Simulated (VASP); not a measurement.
**Al2Cu: single point with RPBE**

Al2Cu:

```
CELL_PARAMETERS angstrom
-2.93540 2.93540 2.40499
2.93540 -2.93540 2.40499
2.93540 2.93540 -2.40499
ATOMIC_POSITIONS crystal
Al 0.15872 0.65872 0.81744
Al 0.65872 0.84128 0.50000
Al 0.84128 0.34128 0.18256
Al 0.34128 0.15872 0.50000
Cu 0.75000 0.75000 0.00000
Cu 0.25000 0.25000 0.00000
```

```json
{
  "Program": "VASP 6.6.1",
  "Task": "single point",
  "Functional": "RPBE",
  "Potentials or basis": "VASP PAW PBE potentials, release 64 (Al, Cu)",
  "Cutoff": "600 eV",
  "k mesh": "12 × 12 × 12",
  "Occupations": "gaussian, width 0.15 eV",
  "Spin": "no spin polarisation",
  "Dipole correction": "no",
  "Further INCAR settings": "ALGO = Normal; EDIFF = 1e-06; NBANDS = 26"
}
```

```
Pressure               : 12.0 GPa
Largest force          : 0.044 eV/Å
Band gap on the k mesh : zero (bands 17 and 18 overlap by 4.45 eV)
```

Forces in eV/Å, atoms in the order of the input:
```
Al  -0.031 -0.031  0.000
Al   0.031 -0.031  0.000
Al   0.031  0.031  0.000
Al  -0.031  0.031  0.000
Cu   0.000  0.000  0.000
Cu   0.000  0.000  0.000
```

Stress tensor (GPa, compression positive):
```
12.90  0.00  0.00
 0.00 12.90  0.00
 0.00  0.00 10.19
```

Levels at points of the mesh, in eV from the Fermi level:
```
           k point  band 13  band 14  band 15  band 16  band 17  band 18  band 19  band 20  band 21  band 22
(0.00, 0.00, 0.00)    -3.03    -1.97    -1.60    -1.40    -1.40    -0.96    -0.06    -0.05     1.58     1.58
(0.50, 0.00, 0.00)    -3.24    -3.24    -2.71    -2.71     0.30     0.30     4.20     4.20     4.53     4.53
(0.50, 0.50, 0.00)    -3.11    -3.11    -1.49    -1.41    -0.83    -0.78     0.98     1.52     4.73     4.83
(0.50, 0.50, 0.50)    -3.50    -3.46    -3.46    -1.97     2.61     2.95     2.95     3.51     4.41     4.96
```

It took 9.9 min on 1 thread of Oxide Virtual Turin-like Processor, on a shared host, peak memory 0.46 GiB.

Caveat: the cell stands under pressure; the PAW data sets were made with another functional, which shifts forces and pressure a little.
